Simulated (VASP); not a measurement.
# GaN in VASP: single point with PBE+D3(BJ)

Aim: the single point of GaN with PBE+D3(BJ).

All numbers are computed with VASP 6.6.1; they aren't measurements. Logs are shortened: lines on timing, memory, paths and dates and some standing lists are left out, and cuts for length are marked.

## (1) The cell of the first run

The cell holds a slab with vacuum, 6 atoms: a = 5.554 Å, b = 5.554 Å, c = 21.498 Å, α = 90.00°, β = 90.00°, γ = 120.00°.

## (2) Single point, PBE+D3(BJ)

The input, INCAR:

```
PREC = Accurate
ENCUT = 520
EDIFF = 1E-6
ISMEAR = 0
SIGMA = 0.04
LREAL = F
LASPH = T
NELM = 120
ALGO = Normal
ISIF = 2
LWAVE = F
LCHARG = T
LDIPOL = T
IDIPOL = 3
DIPOL = 0.5 0.5 0.685
GGA = PE
IVDW = 12
LELF = T
LVHAR = T
LVACPOTAV = T
NBANDS = 36
GGA_COMPAT = F
NELMDL = -8
```

The input, KPOINTS:

```
Automatic mesh
0
Gamma
  9 9 1
```

The input, POSCAR:

```
GaN
1.0
    0.0000000000      5.5538254768      0.0000000000
   -4.8097539511     -2.7769127384      0.0000000000
    0.0000000000      0.0000000000     21.4977557598
Ga N
3 3
Direct
    0.8333333333      0.1666666667      0.6841640537
    0.5000000000      0.5000000000      0.6834882912
    0.1666666667      0.8333333333      0.6800715837
    0.5004503027      0.8332998619      0.6880737631
    0.1667001381      0.1671504407      0.6880737631
    0.8328495593      0.4995496973      0.6880737631
```

Potentials or basis: VASP PAW PBE potentials, release 64 (Ga_d, N).

Command:

```sh
> cat potpaw_PBE.64/Ga_d/POTCAR potpaw_PBE.64/N/POTCAR > POTCAR
> mpirun -np 1 vasp_std > vasp.out
```

OUTCAR:

```text
PREC = Accurate
   ENCUT = 520
   EDIFF = 1E-6
   ISMEAR = 0
   LREAL = F
   LASPH = T
   NELM = 120
   ISIF = 2
   GGA = PE
   IVDW = 12
   NELMDL = -8
 IVDW          = 12

 ion  position               nearest neighbor table
   1  0.833  0.167  0.684-   6 1.85   4 1.85   5 1.85
   2  0.500  0.500  0.683-   4 1.85   5 1.85   6 1.85
   3  0.167  0.833  0.680-   4 1.86   6 1.86   5 1.86
   4  0.500  0.833  0.688-   1 1.85   2 1.85   3 1.86
   5  0.167  0.167  0.688-   1 1.85   2 1.85   3 1.86
   6  0.833  0.500  0.688-   1 1.85   2 1.85   3 1.86

  LATTYP: Found a hexagonal cell.
 ALAT       =     5.5538254768
 C/A-ratio  =     3.8708014592

  Lattice vectors:

 A1 = (   0.0000000000,   5.5538254768,   0.0000000000)
 A2 = (  -4.8097539511,  -2.7769127384,   0.0000000000)
 A3 = (   0.0000000000,   0.0000000000,  21.4977557598)

Analysis of symmetry for initial positions (statically):
=====================================================================
 Subroutine PRICEL returns:
 Original cell was already a primitive cell.

 Routine SETGRP: Setting up the symmetry group for a
 hexagonal supercell.

 Subroutine GETGRP returns: Found  3 space group operations
 (whereof  1 operations were pure point group operations)
 out of a pool of 24 trial point group operations.

The static configuration has the point symmetry C_1 .
 The point group associated with its full space group is C_3 .

Analysis of symmetry for dynamics (positions and initial velocities):
=====================================================================
 Subroutine PRICEL returns:
 Original cell was already a primitive cell.

 Routine SETGRP: Setting up the symmetry group for a
 hexagonal supercell.

 Subroutine GETGRP returns: Found  3 space group operations
 (whereof  1 operations were pure point group operations)
 out of a pool of 24 trial point group operations.

The dynamic configuration has the point symmetry C_1 .
 The point group associated with its full space group is C_3 .

 Subroutine INISYM returns: Found  3 space group operations
 (whereof  1 operations are pure point group operations),
 and found     1 'primitive' translations

----------------------------------------------------------------------------------------

                                     Primitive cell

  volume of cell :     574.2595
[... 90 lines left out ...]
   NSW    =      0    number of steps for IOM
   IBRION =     -1    ionic relax: 0-MD 1-quasi-New 2-CG
   NFREE  =      0    steps in history (QN), initial steepest desc. (CG)
   ISIF   =      2    stress and relaxation
   ISYM   =      2    0-nonsym 1-usesym 2-fastsym
   POTIM  = 0.5000    time-step for ionic-motion
   TEBEG  =    0.0;   TEEND  =   0.0 temperature during run
   PSTRESS=    0.0 pullay stress
   NELECT =      54.0000    total number of electrons
   NUPDOWN=      -1.0000    fix difference up-down
   EMIN   =  10.00;   EMAX   =-10.00  energy-range for DOS
   EFERMI =   0.00;   METHOD = LEGACY
   ISMEAR =     0;   SIGMA  =   0.04  broadening in eV -4-tet -1-fermi 0-gaus
   EFERMI_NEDOS =   21; number of points for ismear=-14 and -15
   IALGO  =     38    algorithm
   IMIX   =      4    mixing-type and parameters
     AMIX     =   0.40;   BMIX     =  1.00
     AMIX_MAG =   1.60;   BMIX_MAG =  1.00
  volume/ion in A,a.u.               =      95.71       645.88
  Fermi-wavevector in a.u.,A,eV,Ry     =   0.744452  1.406810  7.540467  0.554209
  Thomas-Fermi vector in A             =   1.839807
   LORBIT       =      0    0 simple, 1 ext, 2 COOP (PROOUT), +10 PAW based schemes
   GGA     = PE    functional components
   LHFCALC =     F    Hartree Fock is set to
   AEXX    =    0.0000 exact exchange contribution
   IVDW    =    12    specifies the selected vdW correction
   LEPSILON=     F    determine dielectric tensor
   LRPA    =     F    only Hartree local field effects (RPA)
 non-spin polarized calculation
 Gauss-broadening in eV      SIGMA  =   0.04
  energy-cutoff  :      520.00
  volume of cell :      574.26
 maximum number of plane-waves:     15482
 NGX is ok and might be reduce to    42
   NGX = 21   NGY = 21   NGZ = 79

 number of electron      54.0000009 magnetization

 dipolmoment           0.000000      0.000000      0.102427 electrons x Angstroem

 Free energy of the ion-electron system (eV)
  ---------------------------------------------------
  ext. energy  EPLUGINS =         0.00000000
  ---------------------------------------------------
  free energy    TOTEN  =       -34.27894785 eV

  energy without entropy =      -34.27894785  energy(sigma->0) =      -34.27894785

 E-fermi :  -3.8536     XC(G=0):  -2.0544

 val. band max:       -4.0886520966   @ k =   0.0000   0.0000   0.0000
 cond. band min:      -1.9532306928   @ k =   0.0000   0.0000   0.0000
 fundamental gap:      2.1354214038
 Fermi energy:        -3.8535825232

 k-point     1 :       0.0000    0.0000    0.0000
  band No.  band energies     occupation
      1     -19.3372      2.00000
      2     -18.6252      2.00000
      3     -18.6252      2.00000
      4     -17.4390      2.00000
      5     -17.4390      2.00000
      6     -17.4204      2.00000
[... 574 lines left out ...]
     35       2.9229      0.00000
     36       2.9237      0.00000

------------------------ aborting loop because EDIFF is reached ----------------------------------------

 Edisp (eV)   -0.53122

 E8    (eV) :    -0.2255

  FORCE on cell =-STRESS in cart. coord.  units (eV):
  Direction    XX          YY          ZZ          XY          YZ          ZX
  --------------------------------------------------------------------------------------
  -------------------------------------------------------------------------------------
  Total      -0.37373    -0.37373    -0.20985    -0.00000     0.00000     0.00000
  in kB      -1.04269    -1.04269    -0.58547    -0.00000     0.00000     0.00000
  external pressure =       -0.89 kB  Pullay stress =        0.00 kB

 VOLUME and BASIS-vectors are now :
 -----------------------------------------------------------------------------
  energy-cutoff  :      520.00
  volume of cell :      574.26
      direct lattice vectors                 reciprocal lattice vectors
     0.000000000  5.553825477  0.000000000    -0.103955422  0.180056072  0.000000000
    -4.809753951 -2.776912738  0.000000000    -0.207910843  0.000000000  0.000000000
     0.000000000  0.000000000 21.497755760     0.000000000  0.000000000  0.046516483

 POSITION                                       TOTAL-FORCE (eV/Angst)
 -----------------------------------------------------------------------------------
     -0.80163      4.16537     14.70799        -0.000000      0.000000      0.257775
     -2.40488      1.38846     14.69346        -0.000000      0.000000      0.323974
     -4.00813     -1.38846     14.62001        -0.000000      0.000000      0.682594
     -4.00797      0.46541     14.79204         0.005137     -0.152882     -0.421448
     -0.80395      0.46166     14.79204         0.129831      0.080890     -0.421448
     -2.40271      3.23830     14.79204        -0.134969      0.071992     -0.421448
 -----------------------------------------------------------------------------------
    total drift:                               -0.000026      0.000014      0.000474

  FREE ENERGIE OF THE ION-ELECTRON SYSTEM (eV)
  ---------------------------------------------------
  free  energy   TOTEN  =       -34.8101647542 eV

  energy  without entropy=      -34.8101647542  energy(sigma->0) =      -34.81016475

 vacuum level on the upper side and lower side of the slab         1.572         0.878
```

Run time: 15 min. Hardware: 1 thread of Oxide Virtual Turin-like, shared host; peak memory 0.66 GiB.

Results:

* Free energy: -34.8102 eV
* Largest force: 0.683 eV/Å
* Band gap on the k mesh: 2.14 eV
* Dispersion energy per atom: -0.089 eV

Forces in eV/Å, atoms in the order of the input:
```
Ga   0.000  0.000  0.258
Ga   0.000  0.000  0.324
Ga   0.000  0.000  0.683
N    0.005 -0.153 -0.421
N    0.130  0.081 -0.421
N   -0.135  0.072 -0.421
```

Levels at points of the mesh, in eV from the valence-band top:
```tsv
k point	band 24	band 25	band 26	band 27	band 28	band 29	band 30	band 31
(0.00, 0.00, 0.00)	-0.29	-0.29	0.00	0.00	2.14	4.62	4.83	4.96
```
